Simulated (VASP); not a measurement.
# Ho2O (Fm-3m) in VASP: single point with PBE

Aim: the single point of Ho2O with PBE.

All numbers are computed with VASP 6.6.1; they aren't measurements. Logs are shortened: lines on timing, memory, paths and dates and some standing lists are left out, and cuts for length are marked.

### Step 1. The cell of the first run

The structure is cubic, space group Fm-3m (No. 225). The conventional cell has a = 6.038 Å, b = 6.038 Å, c = 6.038 Å, α = 90.00°, β = 90.00°, γ = 90.00°. Ho (site symmetry -43m) has 4 O at 2.61 Å and 6 Ho at 3.02 Å within 3.4 Å. Within 3.4 Å of O (site symmetry m-3m) lie 8 Ho at 2.61 Å.

The cell was generated, and may not be a known phase.

### Step 2. Single point, PBE

The input, INCAR:

```
ALGO = Normal
EDIFF = 1E-6
ENCUT = 600
GGA = PE
GGA_COMPAT = F
ISIF = 2
ISMEAR = 0
LASPH = T
LCHARG = F
LMAXMIX = 6
LREAL = F
LWAVE = F
NBANDS = 19
NELM = 200
PREC = Accurate
SIGMA = 0.2
```

The input, KPOINTS:

```
k-points
0
Gamma
  6 6 6
```

The input, POSCAR:

```
Ho2O
1.0
    0.0000000000      3.0188077586      3.0188077586
    3.0188077586      0.0000000000      3.0188077586
    3.0188077586      3.0188077586      0.0000000000
Ho O
2 1
Direct
    0.2500000000      0.2500000000      0.2500000000
    0.7500000000      0.7500000000      0.7500000000
    0.0000000000      0.0000000000      0.0000000000
```

Potentials or basis: VASP PAW PBE potentials, release 64 (Ho_3, O), 4f in core.

The run is started by

```
> cat potpaw_PBE.64/Ho_3/POTCAR potpaw_PBE.64/O/POTCAR > POTCAR
> mpirun -np 1 vasp_std > vasp.out
```

OUTCAR:

```text
EDIFF = 1E-6
   ENCUT = 600
   GGA = PE
   ISIF = 2
   ISMEAR = 0
   LASPH = T
   LREAL = F
   NELM = 200
   PREC = Accurate

 ion  position               nearest neighbor table
   1  0.250  0.250  0.250-   3 2.61   3 2.61   3 2.61   3 2.61   2 3.02   2 3.02   2 3.02   2 3.02
                             2 3.02   2 3.02
   2  0.750  0.750  0.750-   3 2.61   3 2.61   3 2.61   3 2.61   1 3.02   1 3.02   1 3.02   1 3.02
                             1 3.02   1 3.02
   3  0.000  0.000  0.000-   2 2.61   2 2.61   2 2.61   1 2.61   2 2.61   1 2.61   1 2.61   1 2.61

  LATTYP: Found a face centered cubic cell.
 ALAT       =     6.0376155172

  Lattice vectors:

 A1 = (   0.0000000000,   3.0188077586,   3.0188077586)
 A2 = (   3.0188077586,   0.0000000000,   3.0188077586)
 A3 = (   3.0188077586,   3.0188077586,   0.0000000000)

Analysis of symmetry for initial positions (statically):
=====================================================================
 Subroutine PRICEL returns:
 Original cell was already a primitive cell.

 Routine SETGRP: Setting up the symmetry group for a
 face centered cubic supercell.

 Subroutine GETGRP returns: Found 48 space group operations
 (whereof 48 operations were pure point group operations)
 out of a pool of 48 trial point group operations.

The static configuration has the point symmetry O_h .

Analysis of symmetry for dynamics (positions and initial velocities):
=====================================================================
 Subroutine PRICEL returns:
 Original cell was already a primitive cell.

 Routine SETGRP: Setting up the symmetry group for a
 face centered cubic supercell.

 Subroutine GETGRP returns: Found 48 space group operations
 (whereof 48 operations were pure point group operations)
 out of a pool of 48 trial point group operations.

The dynamic configuration has the point symmetry O_h .

 Subroutine INISYM returns: Found 48 space group operations
 (whereof 48 operations are pure point group operations),
 and found     1 'primitive' translations

----------------------------------------------------------------------------------------

                                     Primitive cell

  volume of cell :      55.0220

  direct lattice vectors                    reciprocal lattice vectors
     0.000000000  3.018807759  3.018807759    -0.165628301  0.165628301  0.165628301
[... 78 lines left out ...]
   NELM   =    200;   NELMIN=  2; NELMDL= -5     # of ELM steps
   EDIFF  = 0.1E-05   stopping-criterion for ELM
   LREAL  =      F    real-space projection
   EDIFFG = 0.1E-04   stopping-criterion for IOM
   NSW    =      0    number of steps for IOM
   IBRION =     -1    ionic relax: 0-MD 1-quasi-New 2-CG
   NFREE  =      0    steps in history (QN), initial steepest desc. (CG)
   ISIF   =      2    stress and relaxation
   ISYM   =      2    0-nonsym 1-usesym 2-fastsym
   POTIM  = 0.5000    time-step for ionic-motion
   TEBEG  =    0.0;   TEEND  =   0.0 temperature during run
   PSTRESS=    0.0 pullay stress
   NELECT =      24.0000    total number of electrons
   NUPDOWN=      -1.0000    fix difference up-down
   EMIN   =  10.00;   EMAX   =-10.00  energy-range for DOS
   EFERMI =   0.00;   METHOD = LEGACY
   ISMEAR =     0;   SIGMA  =   0.20  broadening in eV -4-tet -1-fermi 0-gaus
   EFERMI_NEDOS =   21; number of points for ismear=-14 and -15
   IALGO  =     38    algorithm
   IMIX   =      4    mixing-type and parameters
     AMIX     =   0.40;   BMIX     =  1.00
     AMIX_MAG =   1.60;   BMIX_MAG =  1.00
  volume/ion in A,a.u.               =      18.34       123.77
  Fermi-wavevector in a.u.,A,eV,Ry     =   1.241556  2.346201 20.972868  1.541462
  Thomas-Fermi vector in A             =   2.375949
   LORBIT       =      0    0 simple, 1 ext, 2 COOP (PROOUT), +10 PAW based schemes
   GGA     = PE    functional components
   LHFCALC =     F    Hartree Fock is set to
   AEXX    =    0.0000 exact exchange contribution
   IVDW    =     0    specifies the selected vdW correction
   LEPSILON=     F    determine dielectric tensor
   LRPA    =     F    only Hartree local field effects (RPA)
 non-spin polarized calculation
 Gauss-broadening in eV      SIGMA  =   0.20
  energy-cutoff  :      600.00
  volume of cell :       55.02
 maximum number of plane-waves:      1853
 NGX is ok and might be reduce to    36
   NGX = 17   NGY = 17   NGZ = 17

 number of electron      23.9999999 magnetization

 Free energy of the ion-electron system (eV)
  ---------------------------------------------------
  ext. energy  EPLUGINS =         0.00000000
  ---------------------------------------------------
  free energy    TOTEN  =       -16.76928796 eV

  energy without entropy =      -16.70752508  energy(sigma->0) =      -16.73840652

 E-fermi :   4.9549     XC(G=0): -11.0786

 val. band max:        4.8875415929   @ k =  -0.3333   0.3333   0.0000
 cond. band min:       4.9624853743   @ k =  -0.3333   0.5000   0.1667
 fundamental gap:      0.0749437814
 Fermi energy:         4.9548905824

 k-point     1 :       0.0000    0.0000    0.0000
  band No.  band energies     occupation
      1     -19.7431      2.00000
      2     -19.7431      2.00000
      3     -19.7431      2.00000
      4     -18.7843      2.00000
      5     -18.7843      2.00000
      6     -18.7843      2.00000
[... 329 lines left out ...]
      6     -18.5522      2.00000
[... 11 lines left out ...]
     18       9.4146      0.00000
     19      10.5204      0.00000

------------------------ aborting loop because EDIFF is reached ----------------------------------------

  FORCE on cell =-STRESS in cart. coord.  units (eV):
  Direction    XX          YY          ZZ          XY          YZ          ZX
  --------------------------------------------------------------------------------------
  -------------------------------------------------------------------------------------
  Total        0.0821097      0.0821097      0.0821097      0.0000000      0.0000000     -0.0000000
  in kB        2.3909395      2.3909395      2.3909395      0.0000000      0.0000000     -0.0000000
  external PRESSURE =       2.3909395 kB  Pullay stress =       0.0000000 kB

 VOLUME and BASIS-vectors are now :
 -----------------------------------------------------------------------------
  energy-cutoff  :      600.00
  volume of cell :       55.02
      direct lattice vectors                 reciprocal lattice vectors
     0.000000000  3.018807759  3.018807759    -0.165628301  0.165628301  0.165628301
     3.018807759  0.000000000  3.018807759     0.165628301 -0.165628301  0.165628301
     3.018807759  3.018807759  0.000000000     0.165628301  0.165628301 -0.165628301

 POSITION                                       TOTAL-FORCE (eV/Angst)
 -----------------------------------------------------------------------------------
      1.50940      1.50940      1.50940        -0.000000     -0.000000      0.000000
      4.52821      4.52821      4.52821         0.000000      0.000000     -0.000000
      0.00000      0.00000      0.00000         0.000000     -0.000000      0.000000
 -----------------------------------------------------------------------------------
    total drift:                                0.000000      0.000000      0.000000

  FREE ENERGIE OF THE ION-ELECTRON SYSTEM (eV)
  ---------------------------------------------------
  free  energy   TOTEN  =       -16.7692879617 eV

  energy  without entropy=      -16.7075250757  energy(sigma->0) =      -16.73840652
```

stdout:

```text
POSCAR found type information on POSCAR HoO
 POSCAR found :  2 types and       3 ions
 scaLAPACK will be used
 LDA part: xc-table for (Slater+PW92), standard interpolation
 POSCAR, INCAR and KPOINTS ok, starting setup
 FFT: planning ... GRIDC
 FFT: planning ... GRID_SOFT
 FFT: planning ... GRID
 WAVECAR not read
 entering main loop
```

Run time: 38 s. Hardware: 1 thread of Intel Xeon 8259CL, shared host; peak memory 0.21 GiB.

What came out:

```
Free energy            : -16.7693 eV
Pressure               : 0.2 GPa
Band gap on the k mesh : zero (bands 12 and 13 overlap by 2.41 eV)
```

Caveat: spin-orbit coupling is left out, which moves the levels of the heavy elements; the 4f electrons are frozen in the core, so they carry no moment and show no levels; the run has no spin polarisation. Spin polarisation is off, so any magnetic state and its effect on volume and gap are missing.

The gap in the log of VASP goes by the Fermi energy; the results here count the filled bands.